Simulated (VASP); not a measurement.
# Fe (Pm-3m) in VASP: a series of runs

Runs on Fe. Level: PBEsol. Tasks: relaxation of cell and atoms, single point.

Program: VASP 6.6.1. These are calculated values, not measurements. Logs are shortened: lines on timing, memory, paths and dates and some standing lists are left out, and cuts for length are marked.

## Step 1: The cell of the first run

Symmetry: Pm-3m, No. 221, cubic system. The conventional cell has a = 2.334 Å, b = 2.334 Å, c = 2.334 Å, α = 90.00°, β = 90.00°, γ = 90.00°. Fe (site symmetry m-3m) has 6 Fe at 2.33 Å within 3.1 Å.

## Step 2: Relaxation of cell and atoms, PBEsol

Contents of INCAR:

```
  PREC = Accurate
  ENCUT = 600
  EDIFF = 1E-6
  ISMEAR = -1
  SIGMA = 0.1
  LREAL = False
  LASPH = True
  NELM = 100
  ALGO = Normal
  ISIF = 3
  LWAVE = False
  LCHARG = False
  GGA = PS
  IBRION = 2
  NSW = 80
  EDIFFG = -0.01
```

Contents of KPOINTS:

```
regular mesh
0
Gamma
  13 13 13
```

Contents of POSCAR:

```
Fe
1.0
    2.3342634294      0.0000000000      0.0000000000
    0.0000000000      2.3342634294      0.0000000000
    0.0000000000      0.0000000000      2.3342634294
Fe
1
Direct
    0.0000000000      0.0000000000      0.0000000000
```

Potentials or basis: VASP PAW PBE potentials, release 64 (Fe).

Run with:

```sh
$ cat potpaw_PBE.64/Fe/POTCAR > POTCAR
$ mpirun -np 1 vasp_std > vasp.out
```

OUTCAR:

```text
PREC = Accurate
   ENCUT = 600
   EDIFF = 1E-6
   ISMEAR = -1
   LREAL = False
   LASPH = True
   NELM = 100
   ISIF = 3
   GGA = PS
   IBRION = 2
   NSW = 80
   EDIFFG = -0.01

 ion  position               nearest neighbor table
   1  0.000  0.000  0.000-

  LATTYP: Found a simple cubic cell.
 ALAT       =     2.3342634294

  Lattice vectors:

 A1 = (   2.3342634294,   0.0000000000,   0.0000000000)
 A2 = (   0.0000000000,   2.3342634294,   0.0000000000)
 A3 = (   0.0000000000,   0.0000000000,   2.3342634294)

Analysis of symmetry for initial positions (statically):
=====================================================================
 Subroutine PRICEL returns:
 Original cell was already a primitive cell.

 Routine SETGRP: Setting up the symmetry group for a
 simple cubic supercell.

 Subroutine GETGRP returns: Found 48 space group operations
 (whereof 48 operations were pure point group operations)
 out of a pool of 48 trial point group operations.

The static configuration has the point symmetry O_h .

Analysis of symmetry for dynamics (positions and initial velocities):
=====================================================================
 Subroutine PRICEL returns:
 Original cell was already a primitive cell.

 Routine SETGRP: Setting up the symmetry group for a
 simple cubic supercell.

 Subroutine GETGRP returns: Found 48 space group operations
 (whereof 48 operations were pure point group operations)
 out of a pool of 48 trial point group operations.

The dynamic configuration has the point symmetry O_h .

 Subroutine INISYM returns: Found 48 space group operations
 (whereof 48 operations are pure point group operations),
 and found     1 'primitive' translations

----------------------------------------------------------------------------------------

                                     Primitive cell

  volume of cell :      12.7189

  direct lattice vectors                    reciprocal lattice vectors
     2.334263429  0.000000000  0.000000000     0.428400663  0.000000000  0.000000000
     0.000000000  2.334263429  0.000000000     0.000000000  0.428400663  0.000000000
     0.000000000  0.000000000  2.334263429     0.000000000  0.000000000  0.428400663

  length of vectors
     2.334263429  2.334263429  2.334263429     0.428400663  0.428400663  0.428400663

  position of ions in fractional coordinates (direct lattice)
     0.000000000  0.000000000  0.000000000

  ion indices of the primitive-cell ions
   primitive index   ion index
                 1           1

----------------------------------------------------------------------------------------

 KPOINTS: regular mesh

Automatic generation of k-mesh.
 Grid dimensions read from file:
 generate k-points for:   13   13   13

 Generating k-lattice:

  Cartesian coordinates                     Fractional coordinates (reciprocal lattice)
     0.032953897  0.000000000  0.000000000     0.076923077  0.000000000  0.000000000
     0.000000000  0.032953897  0.000000000     0.000000000  0.076923077  0.000000000
     0.000000000  0.000000000  0.032953897     0.000000000  0.000000000  0.076923077

  Length of vectors
     0.032953897  0.032953897  0.032953897

  Shift w.r.t. Gamma in fractional coordinates (k-lattice)
     0.000000000  0.000000000  0.000000000

 Subroutine IBZKPT returns following result:
 ===========================================

 Found     84 irreducible k-points:

 Following reciprocal coordinates:
            Coordinates               Weight
  0.000000  0.000000  0.000000      1.000000
  0.076923  0.000000  0.000000      6.000000
  0.153846  0.000000  0.000000      6.000000
  0.230769  0.000000  0.000000      6.000000
  0.307692  0.000000  0.000000      6.000000
  0.384615  0.000000  0.000000      6.000000
[... 16 lines left out ...]
  0.307692  0.307692  0.000000     12.000000
  0.384615  0.307692  0.000000     24.000000
 [... further k-points ...]
   k-points           NKPTS =     84   k-points in BZ     NKDIM =     84   number of bands    NBANDS=      8
   number of dos      NEDOS =    301   number of ions     NIONS =      1
   total plane-waves  NPLWV =   8000
   dimension x,y,z NGX =    20 NGY =   20 NGZ =   20
   dimension x,y,z NGXF=    40 NGYF=   40 NGZF=   40
   ions per type =               1
   NGX,Y,Z   is equivalent  to a cutoff of  14.24, 14.24, 14.24 a.u.
   NGXF,Y,Z  is equivalent  to a cutoff of  28.49, 28.49, 28.49 a.u.
 SYSTEM =  unknown system
   PREC   = accura    normal or accurate (medium, high low for compatibility)
   ISTART =      0    job   : 0-new  1-cont  2-samecut
   ICHARG =      2    charge: 1-file 2-atom 10-const
   ISPIN  =      1    spin polarized calculation?
   LNONCOLLINEAR =      F non collinear calculations
   LSORBIT =      F    spin-orbit coupling
   LASPH  =      T    aspherical Exc in radial PAW
   ENCUT  =  600.0 eV  44.10 Ry    6.64 a.u.   4.66  4.66  4.66*2*pi/ulx,y,z
   NELM   =    100;   NELMIN=  2; NELMDL= -5     # of ELM steps
   EDIFF  = 0.1E-05   stopping-criterion for ELM
   LREAL  =      F    real-space projection
   EDIFFG = -.1E-01   stopping-criterion for IOM
   NSW    =     80    number of steps for IOM
   IBRION =      2    ionic relax: 0-MD 1-quasi-New 2-CG
   NFREE  =      1    steps in history (QN), initial steepest desc. (CG)
   ISIF   =      3    stress and relaxation
   ISYM   =      2    0-nonsym 1-usesym 2-fastsym
   POTIM  = 0.5000    time-step for ionic-motion
   TEBEG  =    0.0;   TEEND  =   0.0 temperature during run
   PSTRESS=    0.0 pullay stress
   NELECT =       8.0000    total number of electrons
   NUPDOWN=      -1.0000    fix difference up-down
   EMIN   =  10.00;   EMAX   =-10.00  energy-range for DOS
   EFERMI =   0.00;   METHOD = LEGACY
   ISMEAR =    -1;   SIGMA  =   0.10  broadening in eV -4-tet -1-fermi 0-gaus
   EFERMI_NEDOS =   21; number of points for ismear=-14 and -15
   IALGO  =     38    algorithm
   IMIX   =      4    mixing-type and parameters
     AMIX     =   0.40;   BMIX     =  1.00
     AMIX_MAG =   1.60;   BMIX_MAG =  1.00
  volume/ion in A,a.u.               =      12.72        85.83
  Fermi-wavevector in a.u.,A,eV,Ry     =   1.402668  2.650659 26.769166  1.967478
  Thomas-Fermi vector in A             =   2.525407
   LORBIT       =      0    0 simple, 1 ext, 2 COOP (PROOUT), +10 PAW based schemes
   GGA     = PS    functional components
   LHFCALC =     F    Hartree Fock is set to
   AEXX    =    0.0000 exact exchange contribution
   IVDW    =     0    specifies the selected vdW correction
   LEPSILON=     F    determine dielectric tensor
   LRPA    =     F    only Hartree local field effects (RPA)
 conjugate gradient relaxation of ions
 non-spin polarized calculation
  energy-cutoff  :      600.00
  volume of cell :       12.72
 maximum number of plane-waves:       449
 NGX is ok and might be reduce to    20
   NGX =  9   NGY =  9   NGZ =  9

--------------------------------------- Ionic step        1  -------------------------------------------

 number of electron       8.0000006 magnetization

 Free energy of the ion-electron system (eV)
  ---------------------------------------------------
  ext. energy  EPLUGINS =         0.00000000
  ---------------------------------------------------
  free energy    TOTEN  =        -7.77720408 eV

  energy without entropy =       -7.68881745  energy(sigma->0) =       -7.73301077

------------------------ aborting loop because EDIFF is reached ----------------------------------------

  FORCE on cell =-STRESS in cart. coord.  units (eV):
  Direction    XX          YY          ZZ          XY          YZ          ZX
  --------------------------------------------------------------------------------------
  -------------------------------------------------------------------------------------
  Total       -1.7912685     -1.7912685     -1.7912685      0.0000000      0.0000000      0.0000000
  in kB     -225.6429002   -225.6429002   -225.6429002      0.0000000      0.0000000      0.0000000
  external PRESSURE =    -225.6429002 kB  Pullay stress =       0.0000000 kB
[... 195 lines left out ...]
  energy  without entropy=       -7.8296280792  energy(sigma->0) =       -7.86577765

--------------------------------------- Ionic step        7  -------------------------------------------

 number of electron       8.0000003 magnetization

 Free energy of the ion-electron system (eV)
  ---------------------------------------------------
  ext. energy  EPLUGINS =         0.00000000
  ---------------------------------------------------
  free energy    TOTEN  =        -7.90196173 eV

  energy without entropy =       -7.82990366  energy(sigma->0) =       -7.86593269

 E-fermi :   6.1044     XC(G=0): -13.3136

 val. band max:        6.0904336251   @ k =   0.3077   0.0769   0.0769
 cond. band min:       6.1239374282   @ k =   0.3077   0.3077   0.0769
 fundamental gap:      0.0335038031
 Fermi energy:         6.1043921602

 k-point     1 :       0.0000    0.0000    0.0000
  band No.  band energies     occupation
      1      -2.4869      2.00000
      2       2.0675      2.00000
      3       2.0675      2.00000
      4       7.1434      0.00006
      5       7.1434      0.00006
      6       7.1434      0.00006
      7      27.3406      0.00000
      8      27.3406      0.00000
[... 243 lines left out ...]
 k-point    24 :       0.3846    0.3077    0.0000
  band No.  band energies     occupation
      1       1.6665      2.00000
      2       2.9926      2.00000
      3       5.6274      1.98318
      4       5.8558      1.84625
      5       6.2209      0.47561
      6       7.8324      0.00000
      7      14.7107      0.00000
      8      20.9981      0.00000

 [... further k-points ...]
[... 5 lines left out ...]
  --------------------------------------------------------------------------------------
  -------------------------------------------------------------------------------------
  Total        0.0001063      0.0001063      0.0001063     -0.0000000     -0.0000000     -0.0000000
  in kB        0.0152719      0.0152719      0.0152719     -0.0000000     -0.0000000     -0.0000000
  external PRESSURE =       0.0152719 kB  Pullay stress =       0.0000000 kB
[... 16 lines left out ...]
  FREE ENERGIE OF THE ION-ELECTRON SYSTEM (eV)
  ---------------------------------------------------
  free  energy   TOTEN  =        -7.9019617305 eV

  energy  without entropy=       -7.8299036578  energy(sigma->0) =       -7.86593269

 reached required accuracy - stopping structural energy minimisation
```

Run time: 26 s. Hardware: 1 thread of Intel Xeon 6975P-C, shared host; peak memory 0.14 GiB.

Results:

```
Free energy                            : -7.9020 eV
Relaxed volume                         : 11.15 Å³/atom
Relaxed cell                           : a = 2.234 Å, b = 2.234 Å, c = 2.234 Å, α = 90.00°, β = 90.00°, γ = 90.00°
Space group after relaxing (to 0.05 Å) : Pm-3m (No. 221)
Energy gained by relaxing              : 124.8 meV/atom
Ionic steps                            : 7
Pressure after relaxing                : 0.0 GPa
Band gap on the k mesh                 : zero (band 4 reaches 8.26 eV, above the bottom of band 5 at 5.46 eV)
```

The path:
```
step  energy change (eV)  largest force (eV/Å)  pressure (GPa)  volume (Å³)
   1              0.0000                0.0000          -22.56        12.72
   2              0.0518                0.0000           44.19         9.70
   3             -0.1246                0.0000           -0.86        11.19
   4             -0.1248                0.0000           -0.18        11.16
   5             -0.1247                0.0000            0.44        11.13
   6             -0.1247                0.0000           -0.43        11.17
   7             -0.1248                0.0000            0.00        11.15
```

Final structure:
```cif
data_structure
_symmetry_space_group_name_H-M 'P 1'
_symmetry_Int_Tables_number 1
_cell_length_a 2.2341
_cell_length_b 2.2341
_cell_length_c 2.2341
_cell_angle_alpha 90.000
_cell_angle_beta 90.000
_cell_angle_gamma 90.000
_cell_volume 11.15
loop_
_atom_site_label
_atom_site_type_symbol
_atom_site_fract_x
_atom_site_fract_y
_atom_site_fract_z
_atom_site_occupancy
Fe1 Fe 0.00000 0.00000 0.00000 1
```

Caveat: the PAW data sets were made with another functional, which shifts forces and pressure a little; the run has no spin polarisation. Spin polarisation is off, so any magnetic state and its effect on volume and gap are missing.

## Step 3: Single point, PBEsol

This run uses another cell than the first one, of 11.19 Å³/atom, 0.880 times its volume.

Contents of INCAR:

```
PREC = Accurate
ENCUT = 520
EDIFF = 1E-7
ISMEAR = -1
SIGMA = 0.1
LREAL = F
LASPH = T
NELM = 60
ALGO = Normal
ISIF = 2
LWAVE = F
LCHARG = F
GGA = PS
NBANDS = 10
```

Contents of KPOINTS:

```
regular mesh
0
Gamma
  23 23 23
```

Contents of POSCAR:

```
Fe
1.0
    2.2366748955      0.0000000000      0.0000000000
    0.0000000000      2.2366748955      0.0000000000
    0.0000000000      0.0000000000      2.2366748955
Fe
1
Direct
    0.0000000000      0.0000000000      0.0000000000
```

Potentials or basis: VASP PAW PBE potentials, release 64 (Fe).

Run with:

```sh
$ cat potpaw_PBE.64/Fe/POTCAR > POTCAR
$ mpirun -np 1 vasp_std > vasp.out
```

OUTCAR:

```text
PREC = Accurate
   ENCUT = 520
   EDIFF = 1E-7
   ISMEAR = -1
   LREAL = F
   LASPH = T
   NELM = 60
   ISIF = 2
   GGA = PS

 ion  position               nearest neighbor table
   1  0.000  0.000  0.000-

  LATTYP: Found a simple cubic cell.
 ALAT       =     2.2366748955

  Lattice vectors:

 A1 = (   2.2366748955,   0.0000000000,   0.0000000000)
 A2 = (   0.0000000000,   2.2366748955,   0.0000000000)
 A3 = (   0.0000000000,   0.0000000000,   2.2366748955)

Analysis of symmetry for initial positions (statically):
=====================================================================
 Subroutine PRICEL returns:
 Original cell was already a primitive cell.

 Routine SETGRP: Setting up the symmetry group for a
 simple cubic supercell.

 Subroutine GETGRP returns: Found 48 space group operations
 (whereof 48 operations were pure point group operations)
 out of a pool of 48 trial point group operations.

The static configuration has the point symmetry O_h .

Analysis of symmetry for dynamics (positions and initial velocities):
=====================================================================
 Subroutine PRICEL returns:
[... 155 lines left out ...]
 E-fermi :   6.0690     XC(G=0): -13.2943

 val. band max:        6.0638500776   @ k =   0.3043   0.3043   0.0000
 cond. band min:       6.0704407857   @ k =   0.4348   0.2174   0.2174
 fundamental gap:      0.0065907081
 Fermi energy:         6.0690330046

 k-point     1 :       0.0000    0.0000    0.0000
  band No.  band energies     occupation
      1      -2.5033      2.00000
      2       2.0517      2.00000
      3       2.0518      2.00000
      4       7.1045      0.00006
      5       7.1045      0.00006
      6       7.1045      0.00006
      7      27.2590      0.00000
      8      27.2590      0.00000
      9      27.2590      0.00000
     10      31.4846      0.00000
[... 287 lines left out ...]
 k-point    24 :       0.0870    0.0870    0.0000
  band No.  band energies     occupation
      1      -2.0026      2.00000
      2       2.1993      2.00000
      3       2.3119      2.00000
      4       6.8251      0.00104
      5       6.9543      0.00029
      6       7.0035      0.00017
      7      24.7570      0.00000
      8      25.3100      0.00000
      9      27.9727      0.00000
     10      32.1715      0.00000

 [... further k-points ...]
[... 5 lines left out ...]
  --------------------------------------------------------------------------------------
  -------------------------------------------------------------------------------------
  Total       -0.0505004     -0.0505004     -0.0505004      0.0000000      0.0000000      0.0000000
  in kB       -7.2309771     -7.2309771     -7.2309771      0.0000000      0.0000000      0.0000000
  external PRESSURE =      -7.2309771 kB  Pullay stress =       0.0000000 kB

 VOLUME and BASIS-vectors are now :
 -----------------------------------------------------------------------------
  energy-cutoff  :      520.00
  volume of cell :       11.19
      direct lattice vectors                 reciprocal lattice vectors
     2.236674896  0.000000000  0.000000000     0.447092245  0.000000000  0.000000000
     0.000000000  2.236674896  0.000000000     0.000000000  0.447092245  0.000000000
     0.000000000  0.000000000  2.236674896     0.000000000  0.000000000  0.447092245

 POSITION                                       TOTAL-FORCE (eV/Angst)
 -----------------------------------------------------------------------------------
      0.00000      0.00000      0.00000         0.000000      0.000000      0.000000
 -----------------------------------------------------------------------------------
    total drift:                               -0.000000      0.000000      0.000000

  FREE ENERGIE OF THE ION-ELECTRON SYSTEM (eV)
  ---------------------------------------------------
  free  energy   TOTEN  =        -7.9031395026 eV

  energy  without entropy=       -7.8309101185  energy(sigma->0) =       -7.86702481
```

Run time: 26 s. Hardware: 1 thread of Intel Xeon 6975P-C, shared host; peak memory 0.15 GiB.

What came out:

| Quantity | Value |
| --- | --- |
| Free energy | -7.9031 eV |
| Pressure | -0.7 GPa |
| Band gap on the k mesh | zero (band 4 reaches 8.31 eV, above the bottom of band 5 at 5.35 eV) |

Caveat: the PAW data sets were made with another functional, which shifts forces and pressure a little; the run has no spin polarisation. Spin polarisation is off, so any magnetic state and its effect on volume and gap are missing.
